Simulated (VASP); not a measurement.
**C: single point with r2SCAN**

C:

```
C
1.0
     0.00000    1.78012    1.78012
     1.72067    0.00000    1.78012
     1.72067    1.78012    0.00000
C
2
Direct
  0.00000 0.00000 0.00000
  0.25000 0.25000 0.25000
```

This cell differs from its parent crystal: uniaxial x strain -3.3%.

```
Program             : VASP 6.6.1
Task                : single point
Functional          : r2SCAN
Potentials or basis : VASP PAW PBE potentials, release 64 (C_h)
Cutoff              : 1430 eV
k mesh              : 12 × 12 × 12
Occupations         : gaussian, width 0.01 eV
Spin                : no spin polarisation
```

| Property | Result |
| --- | --- |
| Pressure | 15.7 GPa |
| Band gap on the k mesh | 3.55 eV (least direct gap 5.34 eV) |

Stress tensor (GPa, compression positive):
```
38.20  0.00  0.00
 0.00  4.40  0.00
 0.00  0.00  4.40
```

Levels at points of the mesh, in eV from the valence-band top:
| k point | band 1 | band 2 | band 3 | band 4 | band 5 | band 6 | band 7 | band 8 |
| --- | --- | --- | --- | --- | --- | --- | --- | --- |
| (0.00, 0.00, 0.00) | -23.57 | -0.53 | -0.53 | 0.00 | 5.34 | 5.80 | 5.80 | 14.44 |
| (0.50, 0.00, 0.00) | -17.39 | -14.83 | -3.75 | -3.11 | 8.41 | 8.56 | 9.84 | 16.78 |
| (0.50, 0.50, 0.00) | -14.39 | -14.39 | -7.06 | -7.06 | 5.06 | 5.06 | 18.07 | 18.07 |
| (0.00, 0.50, 0.50) | -13.83 | -13.83 | -7.60 | -7.60 | 4.20 | 4.20 | 18.31 | 18.31 |

Run time: 89 s on 1 thread of Intel(R) Xeon(R) 6975P-C (Granite Rapids), with other jobs on the host, peak memory 0.22 GiB.

Caveat: the cell differs from its parent crystal (uniaxial x strain -3.3%); the stress differs along the axes, from 4 to 38 GPa; the PAW data sets were made with another functional, which shifts forces and pressure a little. A k mesh can miss the band edges.
